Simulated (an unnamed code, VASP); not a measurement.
# Two plane-wave programs on Al3Sb2P

The input POSCAR:

```
Al3Sb2P
1.0
   -2.0993492065      6.2986729283      2.9648905588
    2.0993492065     -6.2986729283      2.9648905588
    2.0993492065      6.2986729283     -2.9648905588
P Al Sb
1 3 2
Direct
    0.0028993382      0.0028993382      0.0000000000
    0.2165888353      0.7165888353      0.5000000000
    0.6142393793      0.7673189262      0.8469204531
    0.9203984731      0.7673189262      0.1530795469
    0.3332560039     -0.0020630129      0.3353190168
    0.6626179703     -0.0020630129      0.6646809832
```

The input INCAR.step1:

```
SYSTEM = Al3Sb2P
ALGO = Normal
EDIFF = 1E-4
ENCUT = 520
GGA = PE
ISMEAR = 0
LASPH = .TRUE.
LCHARG = .FALSE.
LREAL = .FALSE.
LWAVE = .TRUE.
NBANDS = 21
NELM = 60
PREC = Accurate
SIGMA = 0.01
```

File INCAR.step2:

```
SYSTEM = Al3Sb2P
ALGO = Normal
EDIFF = 1E-6
ENCUT = 520
ISIF = 2
ISMEAR = 0
ISTART = 1
LASPH = .TRUE.
LCHARG = .FALSE.
LMIXTAU = .TRUE.
LREAL = .FALSE.
LWAVE = .FALSE.
METAGGA = R2SCAN
NBANDS = 21
NELM = 60
PREC = Accurate
SIGMA = 0.01
```

Contents of KPOINTS:

```
k-points
0
G
  6 6 6
  0 0 0
```

Input for the unnamed code:

```yaml
crystal:
  lattice:
    - [-2.0993492065, 6.2986729283, 2.9648905588]
    - [2.0993492065, -6.2986729283, 2.9648905588]
    - [2.0993492065, 6.2986729283, -2.9648905588]
  atoms:
    - { symbol: P, position: [0.0028993382, 0.0028993382, 0.0] }
    - { symbol: Al, position: [0.2165888353, 0.7165888353, 0.5] }
    - { symbol: Sb, position: [0.3332560039, -0.0020630129, 0.3353190168] }
    - { symbol: Al, position: [0.6142393793, 0.7673189262, 0.8469204531] }
    - { symbol: Sb, position: [0.6626179703, -0.0020630129, 0.6646809832] }
    - { symbol: Al, position: [0.9203984731, 0.7673189262, 0.1530795469] }
kpoints:
  mp_grid: { grid: [6, 6, 6] }
hamiltonian:
  xc: r2scan
scf:
  occupations: { method: fixed }
  n_extra_bands: 5
output:
  forces: true
  stress: true
  eigenvalues: true
```

Alike in both runs: task single point; functional r2SCAN; k mesh 6 × 6 × 6; no spin polarisation.

|  | VASP | unnamed code |
| --- | --- | --- |
| version | VASP 6.6.1 | unnamed code |
| potentials or method | VASP PAW PBE potentials, release 64 (P, Al, Sb) | plane waves, PAW |
| plane-wave cutoff (eV) | 520 | 500 |
| occupations | gaussian, width 0.01 eV | fixed |
| valence electrons in the cell | 24 | 44 |

```csv
,VASP,unnamed code,unnamed code less VASP
gap on the k mesh at the Fermi level (eV),1.16,1.17,+0.012
pressure (GPa),0.1,0.0,-0.07
rms of the force components (eV/Å),0.019,0.000,-0.0188
```

VASP's potentials were made for PBE, not for r2SCAN. VASP's potentials hold 24 valence electrons a cell and the unnamed code's 44, so a difference there can come from the potentials and not from the codes.

Spin-orbit coupling is off throughout.

Time and hardware:

- unnamed code: 33 s of wall time on 2 threads of an Arm Neoverse N1, started by `dft run input.yaml --threads 2 --pin off --max-ram 3686MiB --backend cpu --events-out ev --progress --plain --runs-dir out`.

Each run was timed once on a shared host, so it is rough. A time includes anything else that the run computed. The unnamed code was a development build.
